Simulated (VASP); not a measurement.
# SnGe2 (P-3m1) in VASP: further runs

Aim: see how the results for SnGe2 move with the level of theory and the settings. Levels: PBE, r2SCAN. Tasks: single point.

Everything below comes from runs of VASP 6.6.1. Logs are shortened: lines on timing, memory, paths and dates and some standing lists are left out, and cuts for length are marked.

### Step 1. The cell of the first run

Symmetry: P-3m1, No. 164, trigonal system. The conventional cell has a = 4.210 Å, b = 4.210 Å, c = 10.322 Å, α = 90.00°, β = 90.00°, γ = 120.00°. Ge (site symmetry 3m) has 1 Ge at 2.43 Å and 3 Sn at 2.61 Å within 3.2 Å. Ge (site symmetry 3m) has 3 Ge at 2.54 Å and 1 Sn at 2.64 Å within 3.3 Å. Sn (site symmetry 3m) has 4 Ge at 2.61 to 2.64 Å within 3.4 Å.

### Step 2. Single point, PBE (26.41 Å³/atom)

Contents of INCAR:

```
SYSTEM = SnGe2
PREC = Accurate ; ENCUT = 520
EDIFF = 1E-6 ; ISMEAR = -1
SIGMA = 0.02 ; LREAL = .FALSE.
LASPH = .TRUE. ; NELM = 100
ALGO = Normal ; ISIF = 2
LWAVE = .FALSE. ; LCHARG = .FALSE.
GGA = PE ; NBANDS = 51
```

Contents of KPOINTS:

```
regular mesh
0
G
  6 6 2
  0 0 0
```

Contents of POSCAR:

```
SnGe2
1.0
    4.2104802815      0.0000000000      0.0000000000
   -2.1052401408      3.6463828859      0.0000000000
    0.0000000000      0.0000000000     10.3218237640
Ge Sn
4 2
Direct
    0.0000000000      0.0000000000      0.8820545252
    0.6666666667      0.3333333333      0.5350820870
    0.3333333333      0.6666666667      0.4649179130
    0.0000000000      0.0000000000      0.1179454748
    0.3333333333      0.6666666667      0.2086912127
    0.6666666667      0.3333333333      0.7913087873
```

Potentials or basis: VASP PAW PBE potentials, release 64 (Ge_d, Sn_d).

On the command line:

```bash
cat potpaw_PBE.64/Ge_d/POTCAR potpaw_PBE.64/Sn_d/POTCAR > POTCAR
mpirun -np 1 vasp_std > vasp.out
```

OUTCAR:

```text
SYSTEM = SnGe2
   PREC = Accurate
   ENCUT = 520
   EDIFF = 1E-6
   ISMEAR = -1
   LREAL = .FALSE.
   LASPH = .TRUE.
   NELM = 100
   ISIF = 2
   GGA = PE

 ion  position               nearest neighbor table
   1  0.000  0.000  0.882-   4 2.43   6 2.61   6 2.61   6 2.61
   2  0.667  0.333  0.535-   3 2.54   3 2.54   3 2.54   6 2.64
   3  0.333  0.667  0.465-   2 2.54   2 2.54   2 2.54   5 2.64
   4  0.000  0.000  0.118-   1 2.43   5 2.61   5 2.61   5 2.61
   5  0.333  0.667  0.209-   4 2.61   4 2.61   4 2.61   3 2.64
   6  0.667  0.333  0.791-   1 2.61   1 2.61   1 2.61   2 2.64

  LATTYP: Found a hexagonal cell.
 ALAT       =     4.2104802815
 C/A-ratio  =     2.4514599461

  Lattice vectors:

 A1 = (   4.2104802815,   0.0000000000,   0.0000000000)
 A2 = (  -2.1052401408,   3.6463828859,   0.0000000000)
 A3 = (   0.0000000000,   0.0000000000,  10.3218237640)

Analysis of symmetry for initial positions (statically):
=====================================================================
 Subroutine PRICEL returns:
 Original cell was already a primitive cell.

 Routine SETGRP: Setting up the symmetry group for a
 hexagonal supercell.

 Subroutine GETGRP returns: Found 12 space group operations
 (whereof 12 operations were pure point group operations)
 out of a pool of 24 trial point group operations.

The static configuration has the point symmetry D_3d.

Analysis of symmetry for dynamics (positions and initial velocities):
=====================================================================
 Subroutine PRICEL returns:
 Original cell was already a primitive cell.

 Routine SETGRP: Setting up the symmetry group for a
 hexagonal supercell.

 Subroutine GETGRP returns: Found 12 space group operations
 (whereof 12 operations were pure point group operations)
 out of a pool of 24 trial point group operations.

The dynamic configuration has the point symmetry D_3d.

 Subroutine INISYM returns: Found 12 space group operations
 (whereof 12 operations are pure point group operations),
 and found     1 'primitive' translations

----------------------------------------------------------------------------------------

                                     Primitive cell
[... 85 lines left out ...]
   LASPH  =      T    aspherical Exc in radial PAW
   ENCUT  =  520.0 eV  38.22 Ry    6.18 a.u.   7.83  7.83 19.19*2*pi/ulx,y,z
   NELM   =    100;   NELMIN=  2; NELMDL= -5     # of ELM steps
   EDIFF  = 0.1E-05   stopping-criterion for ELM
   LREAL  =      F    real-space projection
   EDIFFG = 0.1E-04   stopping-criterion for IOM
   NSW    =      0    number of steps for IOM
   IBRION =     -1    ionic relax: 0-MD 1-quasi-New 2-CG
   NFREE  =      0    steps in history (QN), initial steepest desc. (CG)
   ISIF   =      2    stress and relaxation
   ISYM   =      2    0-nonsym 1-usesym 2-fastsym
   POTIM  = 0.5000    time-step for ionic-motion
   TEBEG  =    0.0;   TEEND  =   0.0 temperature during run
   PSTRESS=    0.0 pullay stress
   NELECT =      84.0000    total number of electrons
   NUPDOWN=      -1.0000    fix difference up-down
   EMIN   =  10.00;   EMAX   =-10.00  energy-range for DOS
   EFERMI =   0.00;   METHOD = LEGACY
   ISMEAR =    -1;   SIGMA  =   0.02  broadening in eV -4-tet -1-fermi 0-gaus
   EFERMI_NEDOS =   21; number of points for ismear=-14 and -15
   IALGO  =     38    algorithm
   IMIX   =      4    mixing-type and parameters
     AMIX     =   0.40;   BMIX     =  1.00
     AMIX_MAG =   1.60;   BMIX_MAG =  1.00
  volume/ion in A,a.u.               =      26.41       178.24
  Fermi-wavevector in a.u.,A,eV,Ry     =   1.324904  2.503706 23.883274  1.755371
  Thomas-Fermi vector in A             =   2.454404
   LORBIT       =      0    0 simple, 1 ext, 2 COOP (PROOUT), +10 PAW based schemes
   GGA     = PE    functional components
   LHFCALC =     F    Hartree Fock is set to
   AEXX    =    0.0000 exact exchange contribution
   IVDW    =     0    specifies the selected vdW correction
   LEPSILON=     F    determine dielectric tensor
   LRPA    =     F    only Hartree local field effects (RPA)
 non-spin polarized calculation
  energy-cutoff  :      520.00
  volume of cell :      158.47
 maximum number of plane-waves:      4298
 NGX is ok and might be reduce to    32
   NGX = 15   NGY = 15   NGZ = 39

 number of electron      84.0000022 magnetization

 Free energy of the ion-electron system (eV)
  ---------------------------------------------------
  ext. energy  EPLUGINS =         0.00000000
  ---------------------------------------------------
  free energy    TOTEN  =       -25.33884030 eV

  energy without entropy =      -25.33699635  energy(sigma->0) =      -25.33791833

 E-fermi :   5.2523     XC(G=0):  -9.5089

 val. band max:        5.2254091790   @ k =   0.0000   0.0000   0.5000
 cond. band min:       5.2562493647   @ k =   0.5000  -0.0000   0.5000
 fundamental gap:      0.0308401857
 Fermi energy:         5.2522714661

 k-point     1 :       0.0000    0.0000    0.0000
  band No.  band energies     occupation
      1     -19.5939      2.00000
      2     -19.5939      2.00000
      3     -19.5467      2.00000
      4     -19.5467      2.00000
      5     -19.5296      2.00000
      6     -19.4830      2.00000
[... 745 lines left out ...]
     50      10.2743      0.00000
     51      10.9104      0.00000

------------------------ aborting loop because EDIFF is reached ----------------------------------------

  FORCE on cell =-STRESS in cart. coord.  units (eV):
  Direction    XX          YY          ZZ          XY          YZ          ZX
  --------------------------------------------------------------------------------------
  -------------------------------------------------------------------------------------
  Total        3.4282712      3.4282712      3.1877386     -0.0000000      0.0000000     -0.0000000
  in kB       34.6605469     34.6605469     32.2287110     -0.0000000      0.0000000     -0.0000000
  external PRESSURE =      33.8499349 kB  Pullay stress =       0.0000000 kB

 VOLUME and BASIS-vectors are now :
 -----------------------------------------------------------------------------
  energy-cutoff  :      520.00
  volume of cell :      158.47
      direct lattice vectors                 reciprocal lattice vectors
     4.210480281  0.000000000  0.000000000     0.237502597  0.137122188  0.000000000
    -2.105240141  3.646382886  0.000000000     0.000000000  0.274244376  0.000000000
     0.000000000  0.000000000 10.321823764     0.000000000  0.000000000  0.096882104

 POSITION                                       TOTAL-FORCE (eV/Angst)
 -----------------------------------------------------------------------------------
      0.00000      0.00000      9.10441         0.000000     -0.000000     -0.051070
      2.10524      1.21546      5.52302         0.000000      0.000000     -0.041034
     -0.00000      2.43092      4.79880        -0.000000     -0.000000      0.041034
      0.00000      0.00000      1.21741        -0.000000     -0.000000      0.051070
     -0.00000      2.43092      2.15407        -0.000000     -0.000000      0.015653
      2.10524      1.21546      8.16775         0.000000      0.000000     -0.015653
 -----------------------------------------------------------------------------------
    total drift:                               -0.000000      0.000000     -0.000000

  FREE ENERGIE OF THE ION-ELECTRON SYSTEM (eV)
  ---------------------------------------------------
  free  energy   TOTEN  =       -25.3388403024 eV

  energy  without entropy=      -25.3369963492  energy(sigma->0) =      -25.33791833
```

stdout:

```text
POSCAR found type information on POSCAR GeSn
 POSCAR found :  2 types and       6 ions
 scaLAPACK will be used
 LDA part: xc-table for (Slater+PW92), standard interpolation
 POSCAR, INCAR and KPOINTS ok, starting setup
 FFT: planning ... GRIDC
 FFT: planning ... GRID_SOFT
 FFT: planning ... GRID
 WAVECAR not read
 entering main loop
```

It took 62 s on 1 thread of AMD EPYC 9R45 (Zen 5), shared host; peak memory 0.28 GiB.

Results:

* Free energy: -25.3388 eV
* Pressure: 3.4 GPa
* Largest force: 0.051 eV/Å
* Band gap on the k mesh: zero (bands 42 and 43 overlap by 0.27 eV)

Forces on the atoms (eV/Å):
```
Ge   0.000  0.000 -0.051
Ge   0.000  0.000 -0.041
Ge   0.000  0.000  0.041
Ge   0.000  0.000  0.051
Sn   0.000  0.000  0.016
Sn   0.000  0.000 -0.016
```

Levels at points of the mesh, in eV from the Fermi level:
```tsv
k point	band 40	band 41	band 42	band 43	band 44	band 45
(0.00, 0.00, 0.00)	-0.92	0.05	0.24	0.24	0.54	0.59
(0.50, 0.00, 0.00)	-2.69	-1.96	-1.47	0.69	0.79	1.30
(0.00, 0.00, 0.50)	-0.67	-0.41	-0.03	-0.03	0.62	1.44
(0.50, 0.00, 0.50)	-2.40	-1.25	-1.15	0.00	1.03	1.20
```

Caveat: the cell stands under pressure; semilocal functionals underestimate gaps, so a narrow gap can read as zero; spin-orbit coupling is left out, which moves the levels of the heavy elements.

### Step 3. Single point, PBE (27.25 Å³/atom)

This run uses another cell than the first one, of 27.25 Å³/atom.

Contents of INCAR:

```
SYSTEM = SnGe2
PREC = Accurate
ENCUT = 520
EDIFF = 1E-6
ISMEAR = -1
SIGMA = 0.02
LREAL = .FALSE.
LASPH = .TRUE.
NELM = 80
ALGO = Normal
ISIF = 2
LWAVE = .FALSE.
LCHARG = .FALSE.
GGA = PE
NBANDS = 51
```

Contents of KPOINTS:

```
Automatic mesh
0
G
  6 6 2
  0 0 0
```

Edit POSCAR of step 2 so:

```diff
@@ -2,5 +2,5 @@
 1.0
-    4.2104802815      0.0000000000      0.0000000000
-   -2.1052401408      3.6463828859      0.0000000000
-    0.0000000000      0.0000000000     10.3218237640
+    4.2548043838      0.0000000000      0.0000000000
+   -2.1274021919      3.6847686845      0.0000000000
+    0.0000000000      0.0000000000     10.4304825255
 Ge Sn
```

Potentials or basis: VASP PAW PBE potentials, release 64 (Ge_d, Sn_d).

On the command line:

```bash
cat potpaw_PBE.64/Ge_d/POTCAR potpaw_PBE.64/Sn_d/POTCAR > POTCAR
mpirun -np 1 vasp_std > vasp.out
```

Run time: 61 s. Hardware: 1 thread of AMD EPYC 9R45 (Zen 5), shared host; peak memory 0.28 GiB.

The run converged. Its results:

| Item | Value |
| --- | --- |
| Free energy | -25.4173 eV |
| Pressure | 1.5 GPa |
| Largest force | 0.021 eV/Å |
| Band gap on the k mesh | zero (bands 42 and 43 overlap by 0.29 eV) |

Forces in eV/Å, atoms in the order of the input:
```
Ge   0.000  0.000 -0.021
Ge   0.000  0.000 -0.019
Ge   0.000  0.000  0.019
Ge   0.000  0.000  0.021
Sn   0.000  0.000  0.011
Sn   0.000  0.000 -0.011
```

Stress tensor (GPa, compression positive):
```
1.56 0.00 0.00
0.00 1.56 0.00
0.00 0.00 1.48
```

Levels at points of the mesh, in eV from the Fermi level:
| k point | band 40 | band 41 | band 42 | band 43 | band 44 | band 45 |
| --- | --- | --- | --- | --- | --- | --- |
| (0.00, 0.00, 0.00) | -0.85 | 0.09 | 0.26 | 0.26 | 0.42 | 0.55 |
| (0.50, 0.00, 0.00) | -2.56 | -1.85 | -1.39 | 0.76 | 0.86 | 1.31 |
| (0.00, 0.00, 0.50) | -0.61 | -0.42 | 0.01 | 0.01 | 0.56 | 1.35 |
| (0.50, 0.00, 0.50) | -2.28 | -1.16 | -1.07 | -0.02 | 1.07 | 1.25 |

Caveat: semilocal functionals underestimate gaps, so a narrow gap can read as zero; spin-orbit coupling is left out, which moves the levels of the heavy elements.

[end of part 1 of 2]
